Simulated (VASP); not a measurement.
Wanted: the native input for a VASP 6.6.1 run.

- Task: single point
- Functional: PBEsol
- Dispersion: D4
- Potentials or basis: VASP PAW PBE potentials, release 64 (S, Mo_sv, Se)
- Cutoff: 400 eV
- k mesh: 6 × 6 × 1
- Occupations: gaussian, width 0.04 eV
- Spin: no spin polarisation
- Dipole correction: yes
- Further INCAR settings: ALGO = Normal; EDIFF = 1e-06; NBANDS = 64; NELMDL = -8

The structure of MoSeS lies in POSCAR:

```
MoSeS
1.0
    6.2892931785      0.0000000000      0.0000000000
   -3.1446465893      5.4466876644      0.0000000000
    0.0000000000      0.0000000000     24.2800000000
S Mo Se
4 4 4
Direct
    0.3333333333      0.1666666667      0.3073313998
    0.3347723519      0.6675234163      0.3073325186
    0.8338432791      0.1680871591      0.3073317056
    0.8339586876      0.6673960730      0.3073156268
    0.1673006618      0.3340835876      0.3708350078
    0.1671019863      0.8331269599      0.3708602432
    0.6665663288      0.3342854103      0.3708637305
    0.6682645384      0.8348309749      0.3708643584
    0.3325852309      0.1658844280      0.4414691962
    0.3355085878      0.6675626158      0.4414809702
    0.8338387451      0.1688030920      0.4414816252
    0.8339584393      0.6673970914      0.4417866849
```

The input as run:

INCAR

```
ALGO = Normal ; DIPOL = 0.5 0.5 0.373
EDIFF = 1E-6 ; ENCUT = 400
GGA = PS ; GGA_COMPAT = F
IDIPOL = 3 ; ISIF = 2
ISMEAR = 0 ; IVDW = 13
LASPH = T ; LCHARG = T
LDIPOL = T ; LELF = T
LREAL = F ; LVACPOTAV = T
LVHAR = T ; LWAVE = F
NBANDS = 64 ; NELM = 120
NELMDL = -8 ; PREC = Accurate
SIGMA = 0.04
```

KPOINTS

```
k-points
0
Gamma
  6 6 1
```

Potentials or basis: VASP PAW PBE potentials, release 64 (S, Mo_sv, Se).

Command:

```bash
$ cat potpaw_PBE.64/S/POTCAR potpaw_PBE.64/Mo_sv/POTCAR potpaw_PBE.64/Se/POTCAR > POTCAR
$ mpirun -np 1 vasp_std > vasp.out
```

Results of the run:

```yaml
Largest_force: 0.098 eV/Å
Band_gap_on_the_k_mesh: 1.66 eV
Dispersion_energy_per_atom: -0.185 eV
Ionisation_potential_of_the_upper_face: 5.24 eV
```

Caveat: the PAW data sets were made with another functional, which shifts forces and pressure a little.

It took 58 min on 1 thread of Intel Xeon 8259CL, on a shared host, peak memory 0.98 GiB.
